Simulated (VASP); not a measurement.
# HfB2 (P6/mmm) in VASP: single point with PBEsol

Aim: the single point of HfB2 with PBEsol.

Everything below comes from runs of VASP 6.6.1. Logs are shortened: lines on timing, memory, paths and dates and some standing lists are left out, and cuts for length are marked.

## (1) The cell of the first run

Symmetry: P6/mmm, No. 191, hexagonal system. The conventional cell has a = 3.128 Å, b = 3.128 Å, c = 3.446 Å, α = 90.00°, β = 90.00°, γ = 120.00°. Within 3.3 Å of Hf (site symmetry 6/mmm) lie 12 B at 2.50 Å and 6 Hf at 3.13 Å. Within 2.5 Å of B (site symmetry -6m2) lie 3 B at 1.81 Å and 6 Hf at 2.50 Å.

## (2) Single point, PBEsol

File INCAR:

```
PREC     = Accurate       # precision mode
ENCUT    = 500            # plane-wave cutoff, eV
EDIFF    = 1E-6           # SCF threshold, eV
ISMEAR   = -1             # smearing method
SIGMA    = 0.08           # smearing width, eV
LREAL    = False          # projectors in reciprocal space
LASPH    = True           # aspherical terms in the spheres
NELM     = 120            # most SCF steps
ALGO     = Normal         # electronic algorithm
ISIF     = 2              # what is computed and relaxed
LWAVE    = False          # write WAVECAR
LCHARG   = False          # write CHGCAR
GGA      = PS             # functional
NBANDS   = 15             # bands
GGA_COMPAT= False
```

File KPOINTS:

```
regular mesh
0
Gamma
  14 14 10
```

File POSCAR:

```
HfB2
1.0
    3.1280410139      0.0000000000      0.0000000000
   -1.5640205069      2.7089629821      0.0000000000
    0.0000000000      0.0000000000      3.4456927459
Hf B
1 2
Direct
    0.0000000000      0.0000000000      0.0000000000
    0.3333333333      0.6666666667      0.5000000000
    0.6666666667      0.3333333333      0.5000000000
```

Potentials or basis: VASP PAW PBE potentials, release 64 (Hf_pv, B).

Launch:

```bash
cat potpaw_PBE.64/Hf_pv/POTCAR potpaw_PBE.64/B/POTCAR > POTCAR
mpirun -np 1 vasp_std > vasp.out
```

OUTCAR:

```text
PREC = Accurate
   ENCUT = 500
   EDIFF = 1E-6
   ISMEAR = -1
   LREAL = False
   LASPH = True
   NELM = 120
   ISIF = 2
   GGA = PS

 ion  position               nearest neighbor table
   1  0.000  0.000  0.000-   2 2.50   3 2.50   2 2.50   3 2.50   2 2.50   2 2.50   3 2.50   3 2.50
                             3 2.50   3 2.50   2 2.50   2 2.50
   2  0.333  0.667  0.500-   3 1.81   3 1.81   3 1.81   1 2.50   1 2.50   1 2.50   1 2.50   1 2.50
                             1 2.50
   3  0.667  0.333  0.500-   2 1.81   2 1.81   2 1.81   1 2.50   1 2.50   1 2.50   1 2.50   1 2.50
                             1 2.50

  LATTYP: Found a hexagonal cell.
 ALAT       =     3.1280410139
 C/A-ratio  =     1.1015497337

  Lattice vectors:

 A1 = (   3.1280410139,   0.0000000000,   0.0000000000)
 A2 = (  -1.5640205069,   2.7089629821,   0.0000000000)
 A3 = (   0.0000000000,   0.0000000000,   3.4456927459)

Analysis of symmetry for initial positions (statically):
=====================================================================
 Subroutine PRICEL returns:
 Original cell was already a primitive cell.

 Routine SETGRP: Setting up the symmetry group for a
 hexagonal supercell.

 Subroutine GETGRP returns: Found 24 space group operations
 (whereof 24 operations were pure point group operations)
 out of a pool of 24 trial point group operations.

The static configuration has the point symmetry D_6h.

Analysis of symmetry for dynamics (positions and initial velocities):
=====================================================================
 Subroutine PRICEL returns:
 Original cell was already a primitive cell.

 Routine SETGRP: Setting up the symmetry group for a
 hexagonal supercell.

 Subroutine GETGRP returns: Found 24 space group operations
 (whereof 24 operations were pure point group operations)
 out of a pool of 24 trial point group operations.

The dynamic configuration has the point symmetry D_6h.

 Subroutine INISYM returns: Found 24 space group operations
 (whereof 24 operations are pure point group operations),
 and found     1 'primitive' translations

----------------------------------------------------------------------------------------

                                     Primitive cell

  volume of cell :      29.1979

  direct lattice vectors                    reciprocal lattice vectors
     3.128041014  0.000000000  0.000000000     0.319688903  0.184572474  0.000000000
    -1.564020507  2.708962982  0.000000000     0.000000000  0.369144948  0.000000000
     0.000000000  0.000000000  3.445692746     0.000000000  0.000000000  0.290217403

  length of vectors
     3.128041014  3.128041014  3.445692746     0.369144948  0.369144948  0.290217403

  position of ions in fractional coordinates (direct lattice)
     0.000000000  0.000000000  0.000000000
     0.333333333  0.666666667  0.500000000
     0.666666667  0.333333333  0.500000000

  ion indices of the primitive-cell ions
   primitive index   ion index
                 1           1
                 2           2
                 3           3

----------------------------------------------------------------------------------------

 KPOINTS: regular mesh

Automatic generation of k-mesh.
 Grid dimensions read from file:
 generate k-points for:   14   14   10

 Generating k-lattice:

  Cartesian coordinates                     Fractional coordinates (reciprocal lattice)
     0.022834922  0.013183748  0.000000000     0.071428571  0.000000000  0.000000000
     0.000000000  0.026367496  0.000000000     0.000000000  0.071428571  0.000000000
     0.000000000  0.000000000  0.029021740     0.000000000  0.000000000  0.100000000

  Length of vectors
     0.026367496  0.026367496  0.029021740

  Shift w.r.t. Gamma in fractional coordinates (k-lattice)
     0.000000000  0.000000000  0.000000000

 Subroutine IBZKPT returns following result:
 ===========================================

 Found    144 irreducible k-points:

 Following reciprocal coordinates:
            Coordinates               Weight
  0.000000  0.000000  0.000000      1.000000
  0.071429  0.000000  0.000000      6.000000
  0.142857  0.000000  0.000000      6.000000
  0.214286  0.000000  0.000000      6.000000
  0.285714  0.000000  0.000000      6.000000
  0.357143  0.000000  0.000000      6.000000
[... 16 lines left out ...]
  0.285714  0.285714  0.000000      6.000000
  0.357143  0.285714  0.000000      6.000000
 [... further k-points ...]
   k-points           NKPTS =    144   k-points in BZ     NKDIM =    144   number of bands    NBANDS=     15
   number of dos      NEDOS =    301   number of ions     NIONS =      3
   total plane-waves  NPLWV =  16128
   dimension x,y,z NGX =    24 NGY =   24 NGZ =   28
   dimension x,y,z NGXF=    48 NGYF=   48 NGZF=   56
   ions per type =               1   2
   NGX,Y,Z   is equivalent  to a cutoff of  12.76, 12.76, 13.51 a.u.
   NGXF,Y,Z  is equivalent  to a cutoff of  25.51, 25.51, 27.02 a.u.
 SYSTEM =  unknown system
   PREC   = accura    normal or accurate (medium, high low for compatibility)
   ISTART =      0    job   : 0-new  1-cont  2-samecut
   ICHARG =      2    charge: 1-file 2-atom 10-const
   ISPIN  =      1    spin polarized calculation?
   LNONCOLLINEAR =      F non collinear calculations
   LSORBIT =      F    spin-orbit coupling
   LASPH  =      T    aspherical Exc in radial PAW
   ENCUT  =  500.0 eV  36.75 Ry    6.06 a.u.   5.70  5.70  6.28*2*pi/ulx,y,z
   NELM   =    120;   NELMIN=  2; NELMDL= -5     # of ELM steps
   EDIFF  = 0.1E-05   stopping-criterion for ELM
   LREAL  =      F    real-space projection
   EDIFFG = 0.1E-04   stopping-criterion for IOM
   NSW    =      0    number of steps for IOM
   IBRION =     -1    ionic relax: 0-MD 1-quasi-New 2-CG
   NFREE  =      0    steps in history (QN), initial steepest desc. (CG)
   ISIF   =      2    stress and relaxation
   ISYM   =      2    0-nonsym 1-usesym 2-fastsym
   POTIM  = 0.5000    time-step for ionic-motion
   TEBEG  =    0.0;   TEEND  =   0.0 temperature during run
   PSTRESS=    0.0 pullay stress
   NELECT =      16.0000    total number of electrons
   NUPDOWN=      -1.0000    fix difference up-down
   EMIN   =  10.00;   EMAX   =-10.00  energy-range for DOS
   EFERMI =   0.00;   METHOD = LEGACY
   ISMEAR =    -1;   SIGMA  =   0.08  broadening in eV -4-tet -1-fermi 0-gaus
   EFERMI_NEDOS =   21; number of points for ismear=-14 and -15
   IALGO  =     38    algorithm
   IMIX   =      4    mixing-type and parameters
     AMIX     =   0.40;   BMIX     =  1.00
     AMIX_MAG =   1.60;   BMIX_MAG =  1.00
  volume/ion in A,a.u.               =       9.73        65.68
  Fermi-wavevector in a.u.,A,eV,Ry     =   1.339669  2.531607 24.418549  1.794713
  Thomas-Fermi vector in A             =   2.468042
   LORBIT       =      0    0 simple, 1 ext, 2 COOP (PROOUT), +10 PAW based schemes
   GGA     = PS    functional components
   LHFCALC =     F    Hartree Fock is set to
   AEXX    =    0.0000 exact exchange contribution
   IVDW    =     0    specifies the selected vdW correction
   LEPSILON=     F    determine dielectric tensor
   LRPA    =     F    only Hartree local field effects (RPA)
 non-spin polarized calculation
  energy-cutoff  :      500.00
  volume of cell :       29.20
 maximum number of plane-waves:       754
 NGX is ok and might be reduce to    24

 number of electron      15.9999999 magnetization

 Free energy of the ion-electron system (eV)
  ---------------------------------------------------
  ext. energy  EPLUGINS =         0.00000000
  ---------------------------------------------------
  free energy    TOTEN  =       -27.86843239 eV

  energy without entropy =      -27.86359597  energy(sigma->0) =      -27.86601418

 E-fermi :   7.7101     XC(G=0): -12.7645

 val. band max:        7.6930199035   @ k =   0.3571   0.1429   0.0000
 cond. band min:       7.7106462881   @ k =   0.2857   0.2143   0.0000
 fundamental gap:      0.0176263847
 Fermi energy:         7.7101211770

 k-point     1 :       0.0000    0.0000    0.0000
  band No.  band energies     occupation
      1     -22.8222      2.00000
      2     -22.3012      2.00000
      3     -22.3012      2.00000
      4      -6.1306      2.00000
      5       4.6331      2.00000
      6       4.7214      2.00000
      7       4.7214      2.00000
      8       5.0011      2.00000
      9      11.7665      0.00000
     10      11.7665      0.00000
     11      12.5043      0.00000
     12      12.5043      0.00000
     13      12.7181      0.00000
     14      12.7181      0.00000
     15      12.7917      0.00000

 k-point     2 :       0.0714    0.0000    0.0000
  band No.  band energies     occupation
      1     -22.8153      2.00000
      2     -22.3440      2.00000
      3     -22.3107      2.00000
      4      -6.0177      2.00000
      5       4.4067      2.00000
      6       4.7197      2.00000
      7       4.7452      2.00000
      8       4.8956      2.00000
      9      11.5016      0.00000
     10      11.6869      0.00000
     11      11.8442      0.00000
     12      11.9199      0.00000
     13      13.1455      0.00000
     14      13.5319      0.00000
     15      13.6995      0.00000
[... 365 lines left out ...]
      3     -22.6683      2.00000
      4      -1.7480      2.00000
      5      -0.0789      2.00000
      6       0.6831      2.00000
      7       4.3864      2.00000
      8       6.0647      2.00000
      9       8.9197      0.00000
     10       8.9694      0.00000
     11      12.3522      0.00000
     12      16.4366      0.00000
     13      16.9870      0.00000
     14      17.4701      0.00000
     15      19.0937      0.00000

 k-point    24 :       0.3571    0.2857    0.0000
  band No.  band energies     occupation
      1     -22.9226      2.00000
      2     -22.8002      2.00000
      3     -22.6639      2.00000
      4      -0.8190      2.00000
      5      -0.7820      2.00000
      6       0.3140      2.00000
      7       4.6760      2.00000
      8       5.5604      2.00000
      9       8.8499      0.00000
     10       9.8226      0.00000
     11      11.4021      0.00000
     12      16.5991      0.00000
     13      17.6976      0.00000
     14      18.3298      0.00000
     15      19.7512      0.00000

 [... further k-points ...]

------------------------ aborting loop because EDIFF is reached ----------------------------------------

  FORCE on cell =-STRESS in cart. coord.  units (eV):
  Direction    XX          YY          ZZ          XY          YZ          ZX
  --------------------------------------------------------------------------------------
  -------------------------------------------------------------------------------------
  Total       -0.0318996     -0.0318996      0.0296573     -0.0000000     -0.0000000     -0.0000000
  in kB       -1.7504272     -1.7504272      1.6273831     -0.0000000     -0.0000000     -0.0000000
  external PRESSURE =      -0.6244904 kB  Pullay stress =       0.0000000 kB

 VOLUME and BASIS-vectors are now :
 -----------------------------------------------------------------------------
  energy-cutoff  :      500.00
  volume of cell :       29.20
      direct lattice vectors                 reciprocal lattice vectors
     3.128041014  0.000000000  0.000000000     0.319688903  0.184572474  0.000000000
    -1.564020507  2.708962982  0.000000000     0.000000000  0.369144948  0.000000000
     0.000000000  0.000000000  3.445692746     0.000000000  0.000000000  0.290217403

 POSITION                                       TOTAL-FORCE (eV/Angst)
 -----------------------------------------------------------------------------------
      0.00000      0.00000      0.00000        -0.000000      0.000000      0.000000
     -0.00000      1.80598      1.72285         0.000000     -0.000000      0.000000
      1.56402      0.90299      1.72285        -0.000000      0.000000      0.000000
 -----------------------------------------------------------------------------------
    total drift:                               -0.000000      0.000000      0.000000

  FREE ENERGIE OF THE ION-ELECTRON SYSTEM (eV)
  ---------------------------------------------------
  free  energy   TOTEN  =       -27.8684323926 eV

  energy  without entropy=      -27.8635959670  energy(sigma->0) =      -27.86601418
```

Run time: 88 s. Hardware: 1 thread of Intel Xeon (Emerald Rapids), shared host; peak memory 0.19 GiB.

What came out:

```yaml
Free_energy: -27.8684 eV
Pressure: -0.1 GPa
Band_gap_on_the_k_mesh: zero (bands 8 and 9 overlap by 1.15 eV)
```

Levels at points of the mesh, in eV from the Fermi level:
```
           k point  band 5  band 6  band 7  band 8  band 9  band 10  band 11  band 12
(0.00, 0.00, 0.00)   -3.08   -2.99   -2.99   -2.71    4.06     4.06     4.79     4.79
(0.50, 0.00, 0.00)   -9.03   -4.17   -3.46   -2.97    2.18     2.74     5.71     5.77
(0.00, 0.00, 0.50)   -8.46   -1.21   -1.21    0.21    0.21     0.97     0.97     2.34
(0.50, 0.00, 0.50)   -7.50   -5.08   -4.80   -2.64    4.08     4.29     6.34     7.45
```

Caveat: the PAW data sets were made with another functional, which shifts forces and pressure a little; spin-orbit coupling is left out, which moves the levels of the heavy elements.
